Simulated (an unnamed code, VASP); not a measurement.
## One calculation of TaF4, two programs

```xyz
10
Lattice="5.6158 0.0000 0.0000 0.0000 10.8134 0.0000 0.0000 0.0000 2.8574" Properties=species:S:1:pos:R:3 pbc="T T T"
Ta    0.0000    0.0000    0.0000
Ta    2.8079    5.4067    0.0000
F     4.3537    4.3424    0.0000
F     1.5458    1.0643    0.0000
F     3.6794    6.6732    1.4287
F     4.7443    1.2665    1.4287
F     0.8715    9.5470    1.4287
F     1.9364    4.1403    1.4287
F     4.0700    9.7491    0.0000
F     1.2621    6.4710    0.0000
```

Alike in both runs: functional PBE; k mesh 6 × 4 × 10; occupations gaussian, width 0.1 eV; no spin polarisation.

The unnamed code relaxed the structure, and its values are those at the end. VASP's run is a single point on that final structure, the one shown.

|  | VASP | unnamed code |
| --- | --- | --- |
| version | VASP 6.6.1 | unnamed code |
| potentials or method | VASP PAW PBE potentials, release 64 (Ta_pv, F) | scalar-relativistic, plane waves, PAW |
| plane-wave cutoff (eV) | 520 | 420 |
| valence electrons in the cell | 78 | 82 |

|  | VASP | unnamed code | unnamed code less VASP |
| --- | --- | --- | --- |
| gap on the k mesh at the Fermi level (eV) | none | none | - |
| pressure (GPa) | 0.5 | 0.0 | -0.48 |
| rms of the force components (eV/Å) | 0.080 | 0.000 | -0.0794 |

A gap of «none» marks a metal or a gap that the smearing closes. VASP's potentials hold 78 valence electrons a cell and the unnamed code's 82, so a difference there can come from the potentials and not from the codes.

Neither program's run includes spin-orbit coupling.

Time and hardware:

- unnamed code: 91 s of wall time on 3 threads of an Arm Neoverse V2, started by `dft run input.yaml --threads 3 --pin off --max-ram 7680MiB --backend cpu --events-out ev --progress --plain --runs-dir out`.

Each time is that of a single run on a shared host, so it is rough. The unnamed code's time covers its whole relaxation, of 8 steps. The unnamed code was a development build. These times show the scale of the cost.
